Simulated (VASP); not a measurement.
**C: single point with HSE06**

System: C.

```
CELL_PARAMETERS angstrom
7.53406 0.00000 0.00000
0.00000 7.53406 0.00000
0.00000 0.00000 7.53406
ATOMIC_POSITIONS crystal
C 0.88471 0.07119 0.97457
C 0.21760 0.99922 0.36019
C 0.83952 0.48535 0.21621
C 0.82910 0.27924 0.59912
C 0.36571 0.97151 0.93542
C 0.52831 0.08178 0.42970
C 0.16710 0.58041 0.85484
C 0.69165 0.43489 0.51623
C 0.23850 0.25475 0.91573
C 0.15315 0.24043 0.60359
C 0.25624 0.41780 0.16425
C 0.07770 0.65302 0.38084
C 0.37920 0.25435 0.19463
C 0.65051 0.46057 0.31114
C 0.75534 0.62184 0.55395
C 0.64624 0.71755 0.66253
C 0.22186 0.42656 0.97737
C 0.25011 0.33752 0.46427
C 0.24221 0.87183 0.02111
C 0.30754 0.63147 0.71103
C 0.57399 0.30326 0.19157
C 0.88075 0.16424 0.29209
C 0.94449 0.78586 0.09117
C 0.53827 0.05479 0.62985
C 0.60799 0.38448 0.01065
C 0.00408 0.50779 0.76819
C 0.53273 0.63002 0.30496
C 0.63909 0.95057 0.31942
C 0.95912 0.34669 0.28197
C 0.00280 0.36052 0.65758
C 0.62633 0.72403 0.04065
C 0.08261 0.05937 0.52255
C 0.92605 0.66892 0.25015
C 0.01282 0.86868 0.79826
C 0.38933 0.64515 0.40662
C 0.51931 0.43139 0.62524
C 0.67832 0.14288 0.27116
C 0.60298 0.27104 0.85179
C 0.53728 0.56754 0.96270
C 0.83061 0.92111 0.83946
C 0.17176 0.00444 0.15809
C 0.29077 0.19104 0.73884
C 0.25776 0.79417 0.42787
C 0.48240 0.24782 0.70703
C 0.89571 0.09691 0.47555
C 0.87017 0.24601 0.93945
C 0.35189 0.50124 0.54029
C 0.10313 0.75859 0.94830
C 0.97059 0.99968 0.13263
C 0.81722 0.42441 0.01585
C 0.79824 0.75375 0.95399
C 0.10147 0.91168 0.65569
C 0.35424 0.16690 0.37074
C 0.37311 0.98657 0.73036
C 0.59532 0.78247 0.21160
C 0.69949 0.91323 0.66413
C 0.13115 0.43344 0.33083
C 0.76534 0.25928 0.77917
C 0.30311 0.13289 0.05207
C 0.87944 0.72768 0.43967
C 0.27034 0.82160 0.63460
C 0.85977 0.56132 0.88648
C 0.79214 0.92150 0.47671
C 0.51299 0.59368 0.76336
```

```json
{"Program": "VASP 6.6.1", "Task": "single point", "Functional": "HSE06", "Potentials or basis": "VASP PAW PBE potentials, release 64 (C)", "Cutoff": "520 eV", "k mesh": "1 × 1 × 1", "Occupations": "fermi-dirac, width 0.05 eV", "Spin": "no spin polarisation", "Dipole correction": "no", "Grid for exact exchange (PRECFOCK)": "Fast", "Further INCAR settings": "LREAL = Auto; ALGO = Normal; EDIFF = 1e-06; NBANDS = 166", "Share of exact exchange": "0.25", "Screening parameter": "0.2079 1/Å"}
```

```
Pressure      : -6.0 GPa
Largest force : 0.677 eV/Å
```

Forces in eV/Å, atoms in the order of the input:
```
C    0.014  0.503 -0.078
C    0.005  0.103  0.044
C    0.105 -0.134  0.105
C    0.028 -0.042 -0.023
C   -0.524 -0.220  0.305
C    0.188 -0.041 -0.238
C   -0.008  0.028 -0.007
C    0.019 -0.010  0.044
C    0.087  0.439  0.205
C    0.068  0.009 -0.109
C   -0.022 -0.102 -0.052
C   -0.104  0.056 -0.065
C   -0.004 -0.078 -0.052
C    0.021 -0.049 -0.038
C   -0.426  0.297  0.225
C    0.391 -0.336 -0.285
C   -0.004 -0.486 -0.226
C   -0.024 -0.015  0.057
C    0.277  0.397 -0.249
C    0.137 -0.088 -0.016
C    0.015  0.103  0.016
C    0.027 -0.194  0.087
C   -0.030  0.033 -0.046
C   -0.081  0.042  0.163
C    0.090  0.044 -0.016
C    0.045 -0.418 -0.074
C   -0.502  0.110  0.356
C   -0.006  0.182  0.142
C   -0.008  0.199 -0.045
C   -0.068  0.319  0.215
C   -0.022  0.000  0.482
C    0.028  0.056 -0.046
C    0.073  0.008  0.176
C    0.235  0.095 -0.468
C    0.435 -0.071 -0.368
C   -0.094  0.152 -0.004
C   -0.122 -0.068  0.270
C    0.509  0.052 -0.387
C   -0.051 -0.110  0.188
C    0.142 -0.123  0.016
C    0.085  0.052 -0.200
C    0.075 -0.070 -0.001
C   -0.030 -0.035  0.084
C    0.067 -0.051  0.044
C    0.006  0.072 -0.042
C   -0.189 -0.492 -0.023
C    0.083 -0.017  0.069
C   -0.042 -0.001 -0.046
C   -0.021  0.063 -0.002
C   -0.039  0.107 -0.247
C    0.118  0.107  0.013
C   -0.203 -0.243  0.504
C   -0.092 -0.024 -0.095
C    0.002  0.108 -0.125
C    0.069 -0.271 -0.482
C    0.013  0.087 -0.037
C   -0.022  0.024  0.064
C   -0.541  0.039  0.405
C   -0.093 -0.053  0.105
C    0.059 -0.107 -0.186
C   -0.120  0.150  0.008
C    0.140 -0.059  0.137
C   -0.045  0.028 -0.025
C   -0.119 -0.051 -0.122
```

Stress tensor (GPa, compression positive):
```
 11.51   8.29   4.42
  8.29 -29.82 -11.86
  4.42 -11.86   0.18
```

Run time: 7.7 min on 1 thread of Oxide Virtual Turin-like Processor, on a shared host, peak memory 0.51 GiB.

Caveat: the k points lie up to 0.83 Å⁻¹ apart, too coarse for converged energies, forces and pressures; the PAW data sets were made with another functional, which shifts forces and pressure a little.
